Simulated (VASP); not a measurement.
# Ac2Te (Fm-3m) in VASP: single point with PBEsol

Aim: the single point of Ac2Te with PBEsol.

Program: VASP 6.6.1. These are calculated values, not measurements. Logs are shortened: lines on timing, memory, paths and dates and some standing lists are left out, and cuts for length are marked.

## Step 1: The cell of the first run

Symmetry: Fm-3m, No. 225, cubic system. The conventional cell has a = 7.670 Å, b = 7.670 Å, c = 7.670 Å, α = 90.00°, β = 90.00°, γ = 90.00°. Within 4.4 Å of Ac (site symmetry -43m) lie 4 Te at 3.32 Å and 6 Ac at 3.83 Å. Within 4.4 Å of Te (site symmetry m-3m) lie 8 Ac at 3.32 Å.

## Step 2: Single point, PBEsol (37.60 Å³/atom)

The input, INCAR:

```
SYSTEM = Ac2Te
PREC = Accurate
ENCUT = 520
EDIFF = 1E-6
ISMEAR = 0
SIGMA = 0.05
LREAL = .FALSE.
LASPH = .TRUE.
NELM = 100
ALGO = Fast
ISIF = 2
LWAVE = .FALSE.
LCHARG = .FALSE.
GGA = PS
NBANDS = 21
```

The input, KPOINTS:

```
regular mesh
0
G
  8 8 8
  0 0 0
```

The input, POSCAR:

```
Ac2Te
1.0
    0.0000000000      3.8349478495      3.8349478495
    3.8349478495      0.0000000000      3.8349478495
    3.8349478495      3.8349478495      0.0000000000
Ac Te
2 1
Direct
    0.2500000000      0.2500000000      0.2500000000
    0.7500000000      0.7500000000      0.7500000000
    0.0000000000      0.0000000000      0.0000000000
```

Potentials or basis: VASP PAW PBE potentials, release 64 (Ac, Te).

Command:

```sh
$ cat potpaw_PBE.64/Ac/POTCAR potpaw_PBE.64/Te/POTCAR > POTCAR
$ mpirun -np 1 vasp_std > vasp.out
```

OUTCAR:

```text
SYSTEM = Ac2Te
   PREC = Accurate
   ENCUT = 520
   EDIFF = 1E-6
   ISMEAR = 0
   LREAL = .FALSE.
   LASPH = .TRUE.
   NELM = 100
   ISIF = 2
   GGA = PS

 ion  position               nearest neighbor table
   1  0.250  0.250  0.250-   3 3.32   3 3.32   3 3.32   3 3.32
   2  0.750  0.750  0.750-   3 3.32   3 3.32   3 3.32   3 3.32
   3  0.000  0.000  0.000-   2 3.32   2 3.32   2 3.32   1 3.32   1 3.32   1 3.32   2 3.32   1 3.32

  LATTYP: Found a face centered cubic cell.
 ALAT       =     7.6698956990

  Lattice vectors:

 A1 = (   0.0000000000,   3.8349478495,   3.8349478495)
 A2 = (   3.8349478495,   0.0000000000,   3.8349478495)
 A3 = (   3.8349478495,   3.8349478495,   0.0000000000)

Analysis of symmetry for initial positions (statically):
=====================================================================
 Subroutine PRICEL returns:
 Original cell was already a primitive cell.

 Routine SETGRP: Setting up the symmetry group for a
 face centered cubic supercell.

 Subroutine GETGRP returns: Found 48 space group operations
 (whereof 48 operations were pure point group operations)
 out of a pool of 48 trial point group operations.

The static configuration has the point symmetry O_h .

Analysis of symmetry for dynamics (positions and initial velocities):
=====================================================================
 Subroutine PRICEL returns:
 Original cell was already a primitive cell.

 Routine SETGRP: Setting up the symmetry group for a
 face centered cubic supercell.

 Subroutine GETGRP returns: Found 48 space group operations
 (whereof 48 operations were pure point group operations)
 out of a pool of 48 trial point group operations.

The dynamic configuration has the point symmetry O_h .

 Subroutine INISYM returns: Found 48 space group operations
 (whereof 48 operations are pure point group operations),
 and found     1 'primitive' translations

----------------------------------------------------------------------------------------

                                     Primitive cell

  volume of cell :     112.7998

  direct lattice vectors                    reciprocal lattice vectors
     0.000000000  3.834947849  3.834947849    -0.130379869  0.130379869  0.130379869
     3.834947849  0.000000000  3.834947849     0.130379869 -0.130379869  0.130379869
     3.834947849  3.834947849  0.000000000     0.130379869  0.130379869 -0.130379869

  length of vectors
     5.423435260  5.423435260  5.423435260     0.225824558  0.225824558  0.225824558
[... 77 lines left out ...]
   ISPIN  =      1    spin polarized calculation?
   LNONCOLLINEAR =      F non collinear calculations
   LSORBIT =      F    spin-orbit coupling
   LASPH  =      T    aspherical Exc in radial PAW
   ENCUT  =  520.0 eV  38.22 Ry    6.18 a.u.  10.08 10.08 10.08*2*pi/ulx,y,z
   NELM   =    100;   NELMIN=  2; NELMDL= -5     # of ELM steps
   EDIFF  = 0.1E-05   stopping-criterion for ELM
   LREAL  =      F    real-space projection
   EDIFFG = 0.1E-04   stopping-criterion for IOM
   NSW    =      0    number of steps for IOM
   IBRION =     -1    ionic relax: 0-MD 1-quasi-New 2-CG
   NFREE  =      0    steps in history (QN), initial steepest desc. (CG)
   ISIF   =      2    stress and relaxation
   ISYM   =      2    0-nonsym 1-usesym 2-fastsym
   POTIM  = 0.5000    time-step for ionic-motion
   TEBEG  =    0.0;   TEEND  =   0.0 temperature during run
   PSTRESS=    0.0 pullay stress
   NELECT =      28.0000    total number of electrons
   NUPDOWN=      -1.0000    fix difference up-down
   EMIN   =  10.00;   EMAX   =-10.00  energy-range for DOS
   EFERMI =   0.00;   METHOD = LEGACY
   ISMEAR =     0;   SIGMA  =   0.05  broadening in eV -4-tet -1-fermi 0-gaus
   EFERMI_NEDOS =   21; number of points for ismear=-14 and -15
   IALGO  =     68    algorithm
   IMIX   =      4    mixing-type and parameters
     AMIX     =   0.40;   BMIX     =  1.00
     AMIX_MAG =   1.60;   BMIX_MAG =  1.00
  volume/ion in A,a.u.               =      37.60       253.74
  Fermi-wavevector in a.u.,A,eV,Ry     =   1.028864  1.944271 14.402604  1.058561
  Thomas-Fermi vector in A             =   2.162882
   LORBIT       =      0    0 simple, 1 ext, 2 COOP (PROOUT), +10 PAW based schemes
   GGA     = PS    functional components
   LHFCALC =     F    Hartree Fock is set to
   AEXX    =    0.0000 exact exchange contribution
   IVDW    =     0    specifies the selected vdW correction
   LEPSILON=     F    determine dielectric tensor
   LRPA    =     F    only Hartree local field effects (RPA)
 non-spin polarized calculation
 RMM-DIIS sequential band-by-band and
 Gauss-broadening in eV      SIGMA  =   0.05
  energy-cutoff  :      520.00
  volume of cell :      112.80
 maximum number of plane-waves:      3071
   NGX = 21   NGY = 21   NGZ = 21

 number of electron      28.0000000 magnetization

 Free energy of the ion-electron system (eV)
  ---------------------------------------------------
  ext. energy  EPLUGINS =         0.00000000
  ---------------------------------------------------
  free energy    TOTEN  =       -14.29685630 eV

  energy without entropy =      -14.29086261  energy(sigma->0) =      -14.29385946

 E-fermi :   7.1291     XC(G=0):  -9.7362

 val. band max:        7.1260746818   @ k =  -0.2500   0.1250   0.0000
 cond. band min:       7.1340881911   @ k =   0.5000   0.0000   0.0000
 fundamental gap:      0.0080135093
 Fermi energy:         7.1290790412

 k-point     1 :       0.0000    0.0000    0.0000
  band No.  band energies     occupation
      1     -28.5517      2.00000
      2     -28.3949      2.00000
      3      -8.6707      2.00000
      4      -8.6707      2.00000
      5      -8.6707      2.00000
      6      -7.9582      2.00000
[... 565 lines left out ...]
     20       9.6544      0.00000
     21      10.6035      0.00000

 [... further k-points ...]
[... 5 lines left out ...]
  --------------------------------------------------------------------------------------
  -------------------------------------------------------------------------------------
  Total        1.3661340      1.3661340      1.3661340      0.0000000      0.0000000      0.0000000
  in kB       19.4041893     19.4041893     19.4041893      0.0000000      0.0000000      0.0000000
  external PRESSURE =      19.4041893 kB  Pullay stress =       0.0000000 kB

 VOLUME and BASIS-vectors are now :
 -----------------------------------------------------------------------------
  energy-cutoff  :      520.00
  volume of cell :      112.80
      direct lattice vectors                 reciprocal lattice vectors
     0.000000000  3.834947849  3.834947849    -0.130379869  0.130379869  0.130379869
     3.834947849  0.000000000  3.834947849     0.130379869 -0.130379869  0.130379869
     3.834947849  3.834947849  0.000000000     0.130379869  0.130379869 -0.130379869

 POSITION                                       TOTAL-FORCE (eV/Angst)
 -----------------------------------------------------------------------------------
      1.91747      1.91747      1.91747         0.000000      0.000000      0.000000
      5.75242      5.75242      5.75242        -0.000000     -0.000000     -0.000000
      0.00000      0.00000      0.00000         0.000000      0.000000      0.000000
 -----------------------------------------------------------------------------------
    total drift:                                0.000000     -0.000000      0.000000

  FREE ENERGIE OF THE ION-ELECTRON SYSTEM (eV)
  ---------------------------------------------------
  free  energy   TOTEN  =       -14.2968562991 eV

  energy  without entropy=      -14.2908626145  energy(sigma->0) =      -14.29385946
```

stdout:

```text
POSCAR found type information on POSCAR AcTe
 POSCAR found :  2 types and       3 ions
 scaLAPACK will be used
 -----------------------------------------------------------------------------
|                                                                             |
|                                                                             |
|     You enforced a specific xc type in the INCAR file but a different       |
|     I HOPE YOU KNOW WHAT YOU ARE DOING!                                     |
|                                                                             |
 -----------------------------------------------------------------------------

 LDA part: xc-table for (Slater+PW92), standard interpolation
 POSCAR, INCAR and KPOINTS ok, starting setup
 FFT: planning ... GRIDC
 FFT: planning ... GRID_SOFT
 FFT: planning ... GRID
 WAVECAR not read
 entering main loop
WARNING in EDDRMM: call to ZHEGV failed, returncode =   6  3     13
WARNING in EDDRMM: call to ZHEGV failed, returncode =   8  4     17
WARNING in EDDRMM: call to ZHEGV failed, returncode =   6  3     12
WARNING in EDDRMM: call to ZHEGV failed, returncode =   6  3     17
```

Wall time 1.7 min (1 thread of Intel Xeon Platinum 8488C (Sapphire Rapids), shared host); peak memory 0.27 GiB.

Results:

* Free energy: -14.2969 eV
* Pressure: 1.9 GPa
* Band gap on the k mesh: zero (bands 14 and 15 overlap by 1.49 eV)

Levels at points of the mesh, in eV from the Fermi level:
```csv
k point,band 11,band 12,band 13,band 14,band 15,band 16,band 17,band 18
"(0.00, 0.00, 0.00)",-4.57,-4.57,-1.60,-1.20,-1.20,2.74,2.74,2.74
"(0.50, 0.00, 0.00)",-3.91,-3.91,0.01,0.29,0.29,0.49,1.52,1.52
"(0.50, 0.50, 0.00)",-3.30,-3.30,-1.10,-0.80,-0.32,2.09,2.09,2.22
```

Caveat: the PAW data sets were made with another functional, which shifts forces and pressure a little; spin-orbit coupling is left out, which moves the levels of the heavy elements.
